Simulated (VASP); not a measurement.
# Cu (Im-3m) in VASP: further runs, part 2 of 2

VASP 6.6.1. The steps go on from the part before.

### Step 5. Single point, PBEsol

This run uses another cell than the first one, of 11.35 Å³/atom, 0.819 times its volume.

Contents of INCAR:

```
PREC = Accurate
ENCUT = 520
EDIFF = 1E-7
ISMEAR = 0
SIGMA = 0.1
LREAL = False
LASPH = True
NELM = 100
ALGO = Normal
ISIF = 2
LWAVE = False
LCHARG = False
GGA = PS
NBANDS = 12
```

Contents of KPOINTS:

```
Automatic mesh
0
Gamma
  20 20 20
```

Contents of POSCAR:

```
Cu
1.0
   -1.4155292766      1.4155292766      1.4155292766
    1.4155292766     -1.4155292766      1.4155292766
    1.4155292766      1.4155292766     -1.4155292766
Cu
1
Direct
    0.0000000000      0.0000000000      0.0000000000
```

Potentials or basis: VASP PAW PBE potentials, release 64 (Cu).

Run with:

```console
cat potpaw_PBE.64/Cu/POTCAR > POTCAR
mpirun -np 1 vasp_std > vasp.out
```

OUTCAR:

```text
PREC = Accurate
   ENCUT = 520
   EDIFF = 1E-7
   ISMEAR = 0
   LREAL = False
   LASPH = True
   NELM = 100
   ISIF = 2
   GGA = PS

 ion  position               nearest neighbor table
   1  0.000  0.000  0.000-

  LATTYP: Found a body centered cubic cell.
 ALAT       =     2.8310585532

  Lattice vectors:

 A1 = (  -1.4155292766,   1.4155292766,   1.4155292766)
 A2 = (   1.4155292766,  -1.4155292766,   1.4155292766)
 A3 = (   1.4155292766,   1.4155292766,  -1.4155292766)

Analysis of symmetry for initial positions (statically):
=====================================================================
 Subroutine PRICEL returns:
 Original cell was already a primitive cell.

 Routine SETGRP: Setting up the symmetry group for a
 body centered cubic supercell.

 Subroutine GETGRP returns: Found 48 space group operations
 (whereof 48 operations were pure point group operations)
 out of a pool of 48 trial point group operations.

The static configuration has the point symmetry O_h .

Analysis of symmetry for dynamics (positions and initial velocities):
=====================================================================
 Subroutine PRICEL returns:
 Original cell was already a primitive cell.

 Routine SETGRP: Setting up the symmetry group for a
 body centered cubic supercell.

 Subroutine GETGRP returns: Found 48 space group operations
 (whereof 48 operations were pure point group operations)
 out of a pool of 48 trial point group operations.

The dynamic configuration has the point symmetry O_h .

 Subroutine INISYM returns: Found 48 space group operations
 (whereof 48 operations are pure point group operations),
 and found     1 'primitive' translations

----------------------------------------------------------------------------------------

                                     Primitive cell

  volume of cell :      11.3453

  direct lattice vectors                    reciprocal lattice vectors
    -1.415529277  1.415529277  1.415529277     0.000000000  0.353224768  0.353224768
     1.415529277 -1.415529277  1.415529277     0.353224768  0.000000000  0.353224768
     1.415529277  1.415529277 -1.415529277     0.353224768  0.353224768  0.000000000

  length of vectors
     2.451768627  2.451768627  2.451768627     0.499535257  0.499535257  0.499535257

  position of ions in fractional coordinates (direct lattice)
     0.000000000  0.000000000  0.000000000

  ion indices of the primitive-cell ions
   primitive index   ion index
                 1           1

----------------------------------------------------------------------------------------

 KPOINTS: Automatic mesh

Automatic generation of k-mesh.
 Grid dimensions read from file:
 generate k-points for:   20   20   20

 Generating k-lattice:

  Cartesian coordinates                     Fractional coordinates (reciprocal lattice)
     0.000000000  0.017661238  0.017661238     0.050000000  0.000000000  0.000000000
     0.017661238  0.000000000  0.017661238     0.000000000  0.050000000  0.000000000
     0.017661238  0.017661238  0.000000000     0.000000000  0.000000000  0.050000000

  Length of vectors
     0.024976763  0.024976763  0.024976763

  Shift w.r.t. Gamma in fractional coordinates (k-lattice)
     0.000000000  0.000000000  0.000000000

 Subroutine IBZKPT returns following result:
 ===========================================

 Found    256 irreducible k-points:

 Following reciprocal coordinates:
            Coordinates               Weight
  0.000000  0.000000  0.000000      1.000000
  0.050000  0.000000  0.000000     12.000000
  0.100000  0.000000  0.000000     12.000000
  0.150000  0.000000  0.000000     12.000000
  0.200000  0.000000  0.000000     12.000000
  0.250000  0.000000  0.000000     12.000000
[... 16 lines left out ...]
  0.200000  0.100000  0.000000     48.000000
  0.250000  0.100000  0.000000     48.000000
 [... further k-points ...]
   k-points           NKPTS =    256   k-points in BZ     NKDIM =    256   number of bands    NBANDS=     12
   number of dos      NEDOS =    301   number of ions     NIONS =      1
   total plane-waves  NPLWV =   5832
   dimension x,y,z NGX =    18 NGY =   18 NGZ =   18
   dimension x,y,z NGXF=    36 NGYF=   36 NGZF=   36
   ions per type =               1
   NGX,Y,Z   is equivalent  to a cutoff of  12.21, 12.21, 12.21 a.u.
   NGXF,Y,Z  is equivalent  to a cutoff of  24.41, 24.41, 24.41 a.u.
 SYSTEM =  unknown system
   PREC   = accura    normal or accurate (medium, high low for compatibility)
   ISTART =      0    job   : 0-new  1-cont  2-samecut
   ICHARG =      2    charge: 1-file 2-atom 10-const
   ISPIN  =      1    spin polarized calculation?
   LNONCOLLINEAR =      F non collinear calculations
   LSORBIT =      F    spin-orbit coupling
   LASPH  =      T    aspherical Exc in radial PAW
   ENCUT  =  520.0 eV  38.22 Ry    6.18 a.u.   4.56  4.56  4.56*2*pi/ulx,y,z
   NELM   =    100;   NELMIN=  2; NELMDL= -5     # of ELM steps
   EDIFF  = 0.1E-06   stopping-criterion for ELM
   LREAL  =      F    real-space projection
   EDIFFG = 0.1E-05   stopping-criterion for IOM
   NSW    =      0    number of steps for IOM
   IBRION =     -1    ionic relax: 0-MD 1-quasi-New 2-CG
   NFREE  =      0    steps in history (QN), initial steepest desc. (CG)
   ISIF   =      2    stress and relaxation
   ISYM   =      2    0-nonsym 1-usesym 2-fastsym
   POTIM  = 0.5000    time-step for ionic-motion
   TEBEG  =    0.0;   TEEND  =   0.0 temperature during run
   PSTRESS=    0.0 pullay stress
   NELECT =      11.0000    total number of electrons
   NUPDOWN=      -1.0000    fix difference up-down
   EMIN   =  10.00;   EMAX   =-10.00  energy-range for DOS
   EFERMI =   0.00;   METHOD = LEGACY
   ISMEAR =     0;   SIGMA  =   0.10  broadening in eV -4-tet -1-fermi 0-gaus
   EFERMI_NEDOS =   21; number of points for ismear=-14 and -15
   IALGO  =     38    algorithm
   IMIX   =      4    mixing-type and parameters
     AMIX     =   0.40;   BMIX     =  1.00
     AMIX_MAG =   1.60;   BMIX_MAG =  1.00
  volume/ion in A,a.u.               =      11.35        76.56
  Fermi-wavevector in a.u.,A,eV,Ry     =   1.620318  3.061957 35.721141  2.625430
  Thomas-Fermi vector in A             =   2.714276
   LORBIT       =      0    0 simple, 1 ext, 2 COOP (PROOUT), +10 PAW based schemes
   GGA     = PS    functional components
   LHFCALC =     F    Hartree Fock is set to
   AEXX    =    0.0000 exact exchange contribution
   IVDW    =     0    specifies the selected vdW correction
   LEPSILON=     F    determine dielectric tensor
   LRPA    =     F    only Hartree local field effects (RPA)
 non-spin polarized calculation
 Gauss-broadening in eV      SIGMA  =   0.10
  energy-cutoff  :      520.00
  volume of cell :       11.35
 maximum number of plane-waves:       321
   NGX =  9   NGY =  9   NGZ =  9

 number of electron      10.9999994 magnetization

 Free energy of the ion-electron system (eV)
  ---------------------------------------------------
  ext. energy  EPLUGINS =         0.00000000
  ---------------------------------------------------
  free energy    TOTEN  =        -4.26804709 eV

  energy without entropy =       -4.26525734  energy(sigma->0) =       -4.26665222

 E-fermi :   7.9057     XC(G=0): -13.1459

 val. band max:        7.9019606156   @ k =  -0.3000   0.4500   0.1000
 cond. band min:       7.9231322563   @ k =   0.2000   0.1500   0.1500
 fundamental gap:      0.0211716407
 Fermi energy:         7.9057361304

 k-point     1 :       0.0000    0.0000    0.0000
  band No.  band energies     occupation
      1      -1.7871      2.00000
      2       4.6683      2.00000
      3       4.6683      2.00000
      4       4.6683      2.00000
      5       5.7527      2.00000
      6       5.7527      2.00000
      7      33.3425      0.00000
      8      33.3425      0.00000
      9      33.3425      0.00000
     10      37.2571      0.00000
     11      37.2571      0.00000
     12      37.2571      0.00000
[... 331 lines left out ...]
 k-point    24 :       0.2500    0.1000    0.0000
  band No.  band energies     occupation
      1       1.5661      2.00000
      2       4.1761      2.00000
      3       4.4892      2.00000
      4       5.5638      2.00000
      5       5.8535      2.00000
      6       6.0925      2.00000
      7      19.4815      0.00000
      8      24.4689      0.00000
      9      27.5811      0.00000
     10      32.0397      0.00000
     11      35.7257      0.00000
     12      37.5525      0.00000

 [... further k-points ...]

------------------------ aborting loop because EDIFF is reached ----------------------------------------

  FORCE on cell =-STRESS in cart. coord.  units (eV):
  Direction    XX          YY          ZZ          XY          YZ          ZX
  --------------------------------------------------------------------------------------
  -------------------------------------------------------------------------------------
  Total        0.0575965      0.0575965      0.0575965      0.0000000     -0.0000000      0.0000000
  in kB        8.1337348      8.1337348      8.1337348      0.0000000     -0.0000000      0.0000000
  external PRESSURE =       8.1337348 kB  Pullay stress =       0.0000000 kB

 VOLUME and BASIS-vectors are now :
 -----------------------------------------------------------------------------
  energy-cutoff  :      520.00
  volume of cell :       11.35
      direct lattice vectors                 reciprocal lattice vectors
    -1.415529277  1.415529277  1.415529277     0.000000000  0.353224768  0.353224768
     1.415529277 -1.415529277  1.415529277     0.353224768  0.000000000  0.353224768
     1.415529277  1.415529277 -1.415529277     0.353224768  0.353224768  0.000000000

 POSITION                                       TOTAL-FORCE (eV/Angst)
 -----------------------------------------------------------------------------------
      0.00000      0.00000      0.00000        -0.000000      0.000000      0.000000
 -----------------------------------------------------------------------------------
    total drift:                                0.000000     -0.000000      0.000000

  FREE ENERGIE OF THE ION-ELECTRON SYSTEM (eV)
  ---------------------------------------------------
  free  energy   TOTEN  =        -4.2680470949 eV

  energy  without entropy=       -4.2652573428  energy(sigma->0) =       -4.26665222
```

OSZICAR:

```text
N       E                     dE             d eps       ncg     rms          rms(c)
DAV:   1     0.426564668715E+02    0.42656E+02   -0.54069E+03  6780   0.155E+03
DAV:   2    -0.400052525072E+01   -0.46657E+02   -0.43150E+02  6324   0.207E+02
DAV:   3    -0.535205483190E+01   -0.13515E+01   -0.13426E+01  7184   0.401E+01
DAV:   4    -0.536001328400E+01   -0.79585E-02   -0.79573E-02  6872   0.275E+00
DAV:   5    -0.536008358497E+01   -0.70301E-04   -0.70300E-04  7224   0.260E-01    0.830E+00
DAV:   6    -0.467566584199E+01    0.68442E+00   -0.16081E+01  7128   0.774E+01    0.405E+00
DAV:   7    -0.428431564451E+01    0.39135E+00   -0.24546E+00  7208   0.300E+01    0.674E-01
DAV:   8    -0.426889980622E+01    0.15416E-01   -0.81190E-03  8124   0.871E-01    0.211E-01
DAV:   9    -0.426803774442E+01    0.86206E-03   -0.41578E-03  7920   0.108E+00    0.213E-02
DAV:  10    -0.426804663605E+01   -0.88916E-05   -0.32424E-05  8704   0.914E-02    0.502E-03
DAV:  11    -0.426804704466E+01   -0.40861E-06   -0.37109E-07  7356   0.103E-02    0.359E-04
DAV:  12    -0.426804709492E+01   -0.50265E-07   -0.19928E-08  3848   0.169E-03
   1 F= -.42680471E+01 E0= -.42666522E+01  d E =-.278975E-02
```

Run time: 26 s. Hardware: 1 thread of AMD EPYC 9R45 (Zen 5), shared host; peak memory 0.11 GiB.

Results:

```
Free energy : -4.2680 eV
Pressure    : 0.8 GPa
```

Caveat: the PAW data sets were made with another functional, which shifts forces and pressure a little.

### Step 6. Relaxation of cell and atoms, PBEsol

This run uses another cell than the first one, of 11.35 Å³/atom, 0.819 times its volume.

Contents of INCAR:

```
SYSTEM = Cu
ALGO = Normal ; EDIFF = 1E-6
EDIFFG = -0.01 ; ENCUT = 600
GGA = PS ; IBRION = 2
ISIF = 3 ; ISMEAR = 0
LASPH = .True. ; LCHARG = .False.
LREAL = .False. ; LWAVE = .False.
NELM = 60 ; NSW = 80
PREC = Accurate ; SIGMA = 0.1
```

Contents of KPOINTS:

```
k-points
0
Gamma
  20 20 20
  0 0 0
```

POSCAR is that of step 5.

Potentials or basis: VASP PAW PBE potentials, release 64 (Cu).

Run with:

```console
cat potpaw_PBE.64/Cu/POTCAR > POTCAR
mpirun -np 1 vasp_std > vasp.out
```

It took 25 s on 1 thread of Intel Xeon 6975P-C (Granite Rapids), shared host; peak memory 0.15 GiB.

The run converged. Its results:

| Quantity | Value |
| --- | --- |
| Free energy | -4.2684 eV |
| Relaxed volume | 11.41 Å³/atom |
| Relaxed cell | a = 2.456 Å, b = 2.456 Å, c = 2.456 Å, α = 109.47°, β = 109.47°, γ = 109.47° |
| Space group after relaxing (to 0.05 Å) | Im-3m (No. 229) |
| Energy gained by relaxing | 0.2 meV/atom |
| Ionic steps | 3 |
| Pressure after relaxing | 0.0 GPa |

Step by step:
```
step  energy change (eV)  largest force (eV/Å)  pressure (GPa)  volume (Å³)
   1              0.0000                0.0000            0.95        11.35
   2             -0.0001                0.0000           -0.50        11.46
   3             -0.0002                0.0000            0.02        11.41
```

Final structure:
```
Cu
1.0
    -1.41803    1.41803    1.41803
     1.41803   -1.41803    1.41803
     1.41803    1.41803   -1.41803
Cu
1
Direct
  0.00000 0.00000 0.00000
```

Levels at points of the mesh, in eV from the Fermi level:
| k point | band 2 | band 3 | band 4 | band 5 | band 6 | band 7 | band 8 | band 9 |
| --- | --- | --- | --- | --- | --- | --- | --- | --- |
| (0.00, 0.00, 0.00) | -3.22 | -3.22 | -3.22 | -2.14 | -2.14 | 25.39 | 25.39 | 25.39 |
| (0.50, 0.00, 0.00) | -3.97 | -2.19 | -2.03 | -1.37 | -0.71 | 4.52 | 17.76 | 17.93 |
| (0.50, 0.50, 0.50) | -4.83 | -1.55 | -1.55 | -1.55 | 8.31 | 8.31 | 8.31 | 13.85 |

Caveat: the PAW data sets were made with another functional, which shifts forces and pressure a little.

### Step 7. The runs side by side

| task | cell | k mesh | cutoff (eV) | gap on the mesh (eV) | pressure (GPa) | relaxed volume (Å³/atom) |
| --- | --- | --- | --- | --- | --- | --- |
| single point | a = 2.621 Å, angles 109.5°, 1 atom | 8 × 8 × 8 | 520 | none | -19.4 | - |
| single point | a = 2.452 Å, angles 109.5°, 1 atom | 10 × 10 × 10 | 520 | none | 0.7 | - |
| relaxation of cell and atoms | relaxed from a = 2.621 Å, angles 109.5°, 1 atom | 10 × 10 × 10 | 600 | none | 0.0 | 11.40 |
| single point | a = 2.452 Å, angles 109.5°, 1 atom | 20 × 20 × 20 | 520 | none | 0.8 | - |
| relaxation of cell and atoms | relaxed from a = 2.452 Å, angles 109.5°, 1 atom | 20 × 20 × 20 | 600 | none | 0.0 | 11.41 |

Alike in all rows: level PBEsol; potentials or basis VASP PAW PBE potentials, release 64 (Cu); no spin polarisation; smearing gaussian 0.1 eV.

Caveats: some runs use coarse meshes; the PAW data sets were made with another functional, which shifts forces and pressure a little; the volume moved by over 15 % at a fixed basis, so the end points are rough (some runs).

Absolute energies hang on the potentials; compare differences alone.
